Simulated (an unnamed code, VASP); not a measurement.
CdIn2O4: VASP beside the unnamed code

```xyz
14
Lattice="0.0000 4.5830 4.5830 4.5830 0.0000 4.5830 4.5830 4.5830 0.0000" Properties=species:S:1:pos:R:3 pbc="T T T"
Cd    0.0000    0.0000    0.0000
Cd    2.2915    2.2915    2.2915
In    5.7287    5.7287    5.7287
In    5.7287    3.4373    3.4373
In    3.4372    3.4372    5.7287
In    3.4373    5.7287    3.4372
O     7.9286    7.9286    7.9286
O     3.5289    5.6371    5.6371
O     5.8204    5.8204    7.9286
O     5.6371    3.5289    5.6371
O     7.9286    5.8204    5.8204
O     3.5289    3.5289    3.5289
O     5.8204    7.9286    5.8204
O     5.6371    5.6371    3.5289
```

Alike in both runs: task relaxation of cell and atoms; functional r2SCAN; k mesh 6 × 6 × 6; occupations fermi-dirac, width 0.02 eV; no spin polarisation.

|  | VASP | unnamed code |
| --- | --- | --- |
| version | VASP 6.6.1 | unnamed code |
| potentials or method | VASP PAW PBE potentials, release 64 (Cd, In_d, O) | PAW plane waves |
| plane-wave cutoff (eV) | 660 | 500 |
| valence electrons in the cell | 124 | 140 |

VASP gave:

* gap on the k mesh at the Fermi level, each at its own relaxed structure (eV): 1.54
* relaxed volume (Å³/atom): 14.00
* relaxed length of the cell vector where the two differ most in proportion (Å): 6.520

Problem. Which values does the unnamed code return?

Solution. gap on the k mesh at the Fermi level, each at its own relaxed structure (eV): 1.56; relaxed volume (Å³/atom): 13.92; relaxed length of the cell vector where the two differ most in proportion (Å): 6.508.

VASP's potentials were made for PBE, not for r2SCAN. VASP's potentials hold 124 valence electrons a cell and the unnamed code's 140, so a difference there can come from the potentials and not from the codes.

Cost of the runs:

|  | VASP | unnamed code |
| --- | --- | --- |
| wall time | not given | 14 s |
| run on | 4 cores (one MPI rank each) | 4 threads |
| processor | Intel Xeon 6975P-C (Granite Rapids) | AMD EPYC 9R45 (Zen 5) |
| launch command | `mpirun -np 4 vasp_std > vasp.out` | `dft run input.yaml --threads 4 --pin off --max-ram 10240MiB --backend cpu --events-out ev --progress --plain --runs-dir out` |

Each time is that of a single run on a host shared with other jobs, which can slow it. The unnamed code's time covers its whole relaxation, of 4 steps. The unnamed code was a development build. These times show the scale of the cost.
